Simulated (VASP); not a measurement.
# Fe (P6_3/mmc) in VASP: a series of runs

Fe is run at these levels: PBEsol; tasks: single point.

Program: VASP 6.6.1. These are calculated values, not measurements. Logs are shortened: lines on timing, memory, paths and dates and some standing lists are left out, and cuts for length are marked.

## (1) The cell of the first run

Symmetry: P6_3/mmc, No. 194, hexagonal system. The conventional cell has a = 2.347 Å, b = 2.347 Å, c = 3.797 Å, α = 90.00°, β = 90.00°, γ = 120.00°. Within 3.1 Å of Fe (site symmetry -6m2) lie 12 Fe at 2.33 to 2.35 Å.

This isn't the form of Fe at room conditions, which is bcc.

## (2) Single point, PBEsol, collinear spin, ferromagnetic start

The input, INCAR:

```
PREC = Accurate ; ENCUT = 600
EDIFF = 1E-6 ; ISMEAR = -1
SIGMA = 0.1 ; LREAL = False
LASPH = True ; NELM = 200
ALGO = Normal ; ISIF = 2
LWAVE = False ; LCHARG = False
ISPIN = 2 ; MAGMOM = 4.2 4.2
LORBIT = 11 ; LMAXMIX = 4
GGA = PS ; NBANDS = 19
GGA_COMPAT = False
```

The input, KPOINTS:

```
Automatic mesh
0
Gamma
  15 15 8
```

The input, POSCAR:

```
Fe
1.0
    2.3470000000      0.0000000000      0.0000000000
   -1.1735000000      2.0325620000      0.0000000000
    0.0000000000      0.0000000000      3.7970000000
Fe
2
Direct
    0.3333333333      0.6666666667      0.2500000000
    0.6666666667      0.3333333333      0.7500000000
```

Potentials or basis: VASP PAW PBE potentials, release 64 (Fe).

The run is started by

```console
$ cat potpaw_PBE.64/Fe/POTCAR > POTCAR
$ mpirun -np 1 vasp_std > vasp.out
```

OUTCAR:

```text
PREC = Accurate
   ENCUT = 600
   EDIFF = 1E-6
   ISMEAR = -1
   LREAL = False
   LASPH = True
   NELM = 200
   ISIF = 2
   ISPIN = 2
   LORBIT = 11
   GGA = PS

 ion  position               nearest neighbor table
   1  0.333  0.667  0.250-   2 2.33   2 2.33   2 2.33   2 2.33   2 2.33   2 2.33
   2  0.667  0.333  0.750-   1 2.33   1 2.33   1 2.33   1 2.33   1 2.33   1 2.33

  LATTYP: Found a hexagonal cell.
 ALAT       =     2.3470000000
 C/A-ratio  =     1.6178099702

  Lattice vectors:

 A1 = (   2.3470000000,   0.0000000000,   0.0000000000)
 A2 = (  -1.1735000000,   2.0325620000,   0.0000000000)
 A3 = (   0.0000000000,   0.0000000000,   3.7970000000)

Analysis of symmetry for initial positions (statically):
=====================================================================
 Subroutine PRICEL returns:
 Original cell was already a primitive cell.

 Routine SETGRP: Setting up the symmetry group for a
 hexagonal supercell.

 Subroutine GETGRP returns: Found 24 space group operations
 (whereof 12 operations were pure point group operations)
 out of a pool of 24 trial point group operations.

The static configuration has the point symmetry D_3d.
 The point group associated with its full space group is D_6h.

Analysis of symmetry for dynamics (positions and initial velocities):
=====================================================================
 Subroutine PRICEL returns:
 Original cell was already a primitive cell.

 Routine SETGRP: Setting up the symmetry group for a
 hexagonal supercell.

 Subroutine GETGRP returns: Found 24 space group operations
 (whereof 12 operations were pure point group operations)
 out of a pool of 24 trial point group operations.

The dynamic configuration has the point symmetry D_3d.
 The point group associated with its full space group is D_6h.

Analysis of structural, dynamic, and magnetic symmetry:
=====================================================================
 Subroutine PRICEL returns:
 Original cell was already a primitive cell.

 Routine SETGRP: Setting up the symmetry group for a
 hexagonal supercell.

 Subroutine GETGRP returns: Found 24 space group operations
 (whereof 12 operations were pure point group operations)
 out of a pool of 24 trial point group operations.

The overall configuration has the point symmetry D_3d.
 The point group associated with its full space group is D_6h.

 Subroutine INISYM returns: Found 24 space group operations
 (whereof 12 operations are pure point group operations),
 and found     1 'primitive' translations

----------------------------------------------------------------------------------------

                                     Primitive cell

  volume of cell :      18.1133

  direct lattice vectors                    reciprocal lattice vectors
     2.347000000  0.000000000  0.000000000     0.426075841  0.245994956  0.000000000
    -1.173500000  2.032562000  0.000000000     0.000000000  0.491989912  0.000000000
     0.000000000  0.000000000  3.797000000     0.000000000  0.000000000  0.263365815

  length of vectors
     2.347000000  2.347000327  3.797000000     0.491989981  0.491989912  0.263365815

  position of ions in fractional coordinates (direct lattice)
     0.333333333  0.666666667  0.250000000
     0.666666667  0.333333333  0.750000000

  ion indices of the primitive-cell ions
   primitive index   ion index
                 1           1
                 2           2

----------------------------------------------------------------------------------------

 KPOINTS: Automatic mesh

Automatic generation of k-mesh.
 Grid dimensions read from file:
 generate k-points for:   15   15    8

 Generating k-lattice:

  Cartesian coordinates                     Fractional coordinates (reciprocal lattice)
     0.028405056  0.016399664  0.000000000     0.066666667  0.000000000  0.000000000
     0.000000000  0.032799327  0.000000000     0.000000000  0.066666667  0.000000000
     0.000000000  0.000000000  0.032920727     0.000000000  0.000000000  0.125000000

  Length of vectors
     0.032799332  0.032799327  0.032920727

  Shift w.r.t. Gamma in fractional coordinates (k-lattice)
     0.000000000  0.000000000  0.000000000

 Subroutine IBZKPT returns following result:
 ===========================================

 Found    135 irreducible k-points:

 Following reciprocal coordinates:
            Coordinates               Weight
  0.000000  0.000000  0.000000      1.000000
  0.066667  0.000000  0.000000      6.000000
  0.133333  0.000000  0.000000      6.000000
  0.200000  0.000000  0.000000      6.000000
  0.266667  0.000000  0.000000      6.000000
  0.333333  0.000000  0.000000      6.000000
[... 16 lines left out ...]
  0.333333  0.200000  0.000000     12.000000
  0.400000  0.200000  0.000000      6.000000
 [... further k-points ...]
   k-points           NKPTS =    135   k-points in BZ     NKDIM =    135   number of bands    NBANDS=     19
   number of dos      NEDOS =    301   number of ions     NIONS =      2
   total plane-waves  NPLWV =  12000
   dimension x,y,z NGX =    20 NGY =   20 NGZ =   30
   dimension x,y,z NGXF=    40 NGYF=   40 NGZF=   60
   ions per type =               2
   NGX,Y,Z   is equivalent  to a cutoff of  14.17, 14.17, 13.14 a.u.
   NGXF,Y,Z  is equivalent  to a cutoff of  28.33, 28.33, 26.27 a.u.
 SYSTEM =  unknown system
   PREC   = accura    normal or accurate (medium, high low for compatibility)
   ISTART =      0    job   : 0-new  1-cont  2-samecut
   ICHARG =      2    charge: 1-file 2-atom 10-const
   ISPIN  =      2    spin polarized calculation?
   LNONCOLLINEAR =      F non collinear calculations
   LSORBIT =      F    spin-orbit coupling
   LASPH  =      T    aspherical Exc in radial PAW
   ENCUT  =  600.0 eV  44.10 Ry    6.64 a.u.   4.69  4.69  7.58*2*pi/ulx,y,z
   NELM   =    200;   NELMIN=  2; NELMDL= -5     # of ELM steps
   EDIFF  = 0.1E-05   stopping-criterion for ELM
   LREAL  =      F    real-space projection
   EDIFFG = 0.1E-04   stopping-criterion for IOM
   NSW    =      0    number of steps for IOM
   IBRION =     -1    ionic relax: 0-MD 1-quasi-New 2-CG
   NFREE  =      0    steps in history (QN), initial steepest desc. (CG)
   ISIF   =      2    stress and relaxation
   ISYM   =      2    0-nonsym 1-usesym 2-fastsym
   POTIM  = 0.5000    time-step for ionic-motion
   TEBEG  =    0.0;   TEEND  =   0.0 temperature during run
   PSTRESS=    0.0 pullay stress
   NELECT =      16.0000    total number of electrons
   NUPDOWN=      -1.0000    fix difference up-down
   EMIN   =  10.00;   EMAX   =-10.00  energy-range for DOS
   EFERMI =   0.00;   METHOD = LEGACY
   ISMEAR =    -1;   SIGMA  =   0.10  broadening in eV -4-tet -1-fermi 0-gaus
   EFERMI_NEDOS =   21; number of points for ismear=-14 and -15
   IALGO  =     38    algorithm
   IMIX   =      4    mixing-type and parameters
     AMIX     =   0.40;   BMIX     =  1.00
     AMIX_MAG =   1.60;   BMIX_MAG =  1.00
  volume/ion in A,a.u.               =       9.06        61.12
  Fermi-wavevector in a.u.,A,eV,Ry     =   1.570781  2.968346 33.570378  2.467353
  Thomas-Fermi vector in A             =   2.672463
   LORBIT       =     11    0 simple, 1 ext, 2 COOP (PROOUT), +10 PAW based schemes
   GGA     = PS    functional components
   LHFCALC =     F    Hartree Fock is set to
   AEXX    =    0.0000 exact exchange contribution
   IVDW    =     0    specifies the selected vdW correction
   LEPSILON=     F    determine dielectric tensor
   LRPA    =     F    only Hartree local field effects (RPA)
 spin polarized calculation
  energy-cutoff  :      600.00
  volume of cell :       18.11
 maximum number of plane-waves:       621
 NGX is ok and might be reduce to    20

 number of electron      16.0000002 magnetization       0.0320259

 number of electron      16.0000002 magnetization      -0.0001194

 Free energy of the ion-electron system (eV)
  ---------------------------------------------------
  ext. energy  EPLUGINS =         0.00000000
  ---------------------------------------------------
  free energy    TOTEN  =       -17.76566912 eV

  energy without entropy =      -17.69532760  energy(sigma->0) =      -17.73049836

 E-fermi :   8.1659     XC(G=0): -14.6569

 val. band max:        8.1475516561   @ k =   0.2667   0.0000   0.2500
 cond. band min:       8.1665028985   @ k =   0.0667   0.0000   0.3750
 fundamental gap:      0.0189512424
 Fermi energy:         8.1659436044

 spin component 1

 k-point     1 :       0.0000    0.0000    0.0000
  band No.  band energies     occupation
      1      -1.4880      1.00000
      2       2.4511      1.00000
      3       6.1735      1.00000
      4       6.2092      1.00000
      5       6.2092      1.00000
      6       6.7291      1.00000
[... 11 lines left out ...]
     18      37.1167      0.00000
     19      37.8614      0.00000

 k-point     2 :       0.0667    0.0000    0.0000
  band No.  band energies     occupation
      1      -1.3025      1.00000
      2       2.5794      1.00000
      3       5.9052      1.00000
      4       6.3222      1.00000
      5       6.4351      1.00000
      6       6.6687      1.00000
[... 11 lines left out ...]
     18      36.6470      0.00000
     19      38.6309      0.00000

 k-point     3 :       0.1333    0.0000    0.0000
  band No.  band energies     occupation
      1      -0.7635      1.00000
      2       2.9223      1.00000
      3       5.5491      1.00000
      4       6.1833      1.00000
      5       6.4548      1.00000
      6       6.6497      1.00000
[... 434 lines left out ...]
      1       3.4204      1.00000
      2       3.6327      1.00000
      3       3.6991      1.00000
      4       4.8283      1.00000
      5       5.6745      1.00000
      6       6.1925      1.00000
[... 11 lines left out ...]
     18      28.5799      0.00000
     19      31.6198      0.00000

 k-point    24 :       0.4000    0.2000    0.0000
  band No.  band energies     occupation
      1       3.3568      1.00000
      2       3.5701      1.00000
      3       3.7588      1.00000
      4       5.0304      1.00000
      5       5.7178      1.00000
      6       6.0543      1.00000
[... 11 lines left out ...]
     18      28.3919      0.00000
     19      31.4342      0.00000

 [... further k-points ...]

 spin component 2

 k-point     1 :       0.0000    0.0000    0.0000
  band No.  band energies     occupation
      1      -1.4881      1.00000
      2       2.4510      1.00000
      3       6.1733      1.00000
      4       6.2090      1.00000
      5       6.2091      1.00000
      6       6.7290      1.00000
[... 11 lines left out ...]
     18      37.1168      0.00000
     19      37.8614      0.00000

 k-point     2 :       0.0667    0.0000    0.0000
  band No.  band energies     occupation
      1      -1.3026      1.00000
      2       2.5793      1.00000
      3       5.9051      1.00000
      4       6.3221      1.00000
      5       6.4349      1.00000
      6       6.6685      1.00000
[... 11 lines left out ...]
     18      36.6468      0.00000
     19      38.6306      0.00000

 k-point     3 :       0.1333    0.0000    0.0000
  band No.  band energies     occupation
      1      -0.7636      1.00000
      2       2.9221      1.00000
      3       5.5489      1.00000
      4       6.1830      1.00000
      5       6.4547      1.00000
      6       6.6496      1.00000
[... 434 lines left out ...]
      1       3.4201      1.00000
      2       3.6326      1.00000
      3       3.6990      1.00000
      4       4.8281      1.00000
      5       5.6743      1.00000
      6       6.1923      1.00000
[... 11 lines left out ...]
     18      28.5797      0.00000
     19      31.6198      0.00000

 k-point    24 :       0.4000    0.2000    0.0000
  band No.  band energies     occupation
      1       3.3565      1.00000
      2       3.5700      1.00000
      3       3.7587      1.00000
      4       5.0303      1.00000
      5       5.7176      1.00000
      6       6.0540      1.00000
[... 11 lines left out ...]
     18      28.3917      0.00000
     19      31.4342      0.00000

 [... further k-points ...]

------------------------ aborting loop because EDIFF is reached ----------------------------------------

  FORCE on cell =-STRESS in cart. coord.  units (eV):
  Direction    XX          YY          ZZ          XY          YZ          ZX
  --------------------------------------------------------------------------------------
  -------------------------------------------------------------------------------------
  Total        3.9634223      3.9634238      2.5220630      0.0000000      0.0000000     -0.0000000
  in kB      350.5770187    350.5771488    223.0843056      0.0000000      0.0000000     -0.0000000
  external PRESSURE =     308.0794910 kB  Pullay stress =       0.0000000 kB

 VOLUME and BASIS-vectors are now :
 -----------------------------------------------------------------------------
  energy-cutoff  :      600.00
  volume of cell :       18.11
      direct lattice vectors                 reciprocal lattice vectors
     2.347000000  0.000000000  0.000000000     0.426075841  0.245994956  0.000000000
    -1.173500000  2.032562000  0.000000000     0.000000000  0.491989912  0.000000000
     0.000000000  0.000000000  3.797000000     0.000000000  0.000000000  0.263365815

 POSITION                                       TOTAL-FORCE (eV/Angst)
 -----------------------------------------------------------------------------------
     -0.00000      1.35504      0.94925         0.000000      0.000000      0.000000
      1.17350      0.67752      2.84775        -0.000000     -0.000000      0.000000
 -----------------------------------------------------------------------------------
    total drift:                                0.000000     -0.000000     -0.000000

  FREE ENERGIE OF THE ION-ELECTRON SYSTEM (eV)
  ---------------------------------------------------
  free  energy   TOTEN  =       -17.7656691233 eV

  energy  without entropy=      -17.6953276015  energy(sigma->0) =      -17.73049836

 total charge

# of ion       s       p       d       tot
------------------------------------------
    1        0.603   0.773   6.477   7.853
    2        0.603   0.773   6.477   7.853
--------------------------------------------------
tot          1.206   1.546  12.954  15.706

 magnetization (x)

# of ion       s       p       d       tot
------------------------------------------
    1        0.000   0.000  -0.000  -0.000
    2        0.000   0.000  -0.000  -0.000
--------------------------------------------------
tot          0.000   0.000  -0.000  -0.000
```

Run time: 2.9 min. Hardware: 1 thread of Intel Xeon 8481C, shared host; peak memory 0.2 GiB.

Results:

| Property | Result |
| --- | --- |
| Free energy | -17.7657 eV |
| Pressure | 30.8 GPa |
| Band gap on the k mesh | zero (filled and empty bands overlap) |
| Net moment | 0.00 μB per cell |
| Valence electrons inside the program's atomic spheres | Fe 7.85 |

Stress tensor (GPa, compression positive):
```
35.06  0.00  0.00
 0.00 35.06  0.00
 0.00  0.00 22.31
```

Caveat: the stress differs along the axes, from 22 to 35 GPa; the moments typed at the start vanished in this run; the PAW data sets were made with another functional, which shifts forces and pressure a little.

## (3) Single point, PBEsol, collinear spin, antiferromagnetic start

The input, INCAR:

```
SYSTEM = Fe
ALGO = Normal
EDIFF = 1E-6
ENCUT = 600
GGA = PS
GGA_COMPAT = .FALSE.
ISIF = 2
ISMEAR = -1
ISPIN = 2
LASPH = .TRUE.
LCHARG = .FALSE.
LMAXMIX = 4
LORBIT = 11
LREAL = .FALSE.
LWAVE = .FALSE.
MAGMOM = 4.2 -4.2
NBANDS = 19
NELM = 200
PREC = Accurate
SIGMA = 0.1
```

The input, KPOINTS:

```
k-points
0
G
  15 15 8
  0 0 0
```

POSCAR is that of step 2.

Potentials or basis: VASP PAW PBE potentials, release 64 (Fe).

The run is started by

```console
$ cat potpaw_PBE.64/Fe/POTCAR > POTCAR
$ mpirun -np 1 vasp_std > vasp.out
```

Wall time 2.4 min (1 thread of Intel Xeon 8481C, shared host); peak memory 0.2 GiB.

Results (log left out):

| Quantity | Value |
| --- | --- |
| Free energy | -17.7657 eV |
| Pressure | 30.8 GPa |
| Band gap on the k mesh | zero (filled and empty bands overlap) |
| Net moment | 0.00 μB per cell |
| Valence electrons inside the program's atomic spheres | Fe 7.85 |

Stress tensor (GPa, compression positive):
```
35.10  0.00  0.00
 0.00 35.10  0.00
 0.00  0.00 22.35
```

Levels at points of the mesh, in eV from the Fermi level:
Spin up:
| k point | band 6 | band 7 | band 8 | band 9 | band 10 | band 11 |
| --- | --- | --- | --- | --- | --- | --- |
| (0.00, 0.00, 0.00) | -1.44 | -1.44 | -0.87 | -0.87 | 0.25 | 0.85 |
| (0.00, 0.00, 0.50) | -2.05 | -2.05 | -2.05 | 0.39 | 0.39 | 0.39 |
Spin down:
| k point | band 6 | band 7 | band 8 | band 9 | band 10 | band 11 |
| --- | --- | --- | --- | --- | --- | --- |
| (0.00, 0.00, 0.00) | -1.44 | -1.44 | -0.87 | -0.87 | 0.25 | 0.85 |
| (0.00, 0.00, 0.50) | -2.05 | -2.05 | -2.05 | 0.39 | 0.39 | 0.39 |

Caveat: the stress differs along the axes, from 22 to 35 GPa; the moments typed at the start vanished in this run; the PAW data sets were made with another functional, which shifts forces and pressure a little.
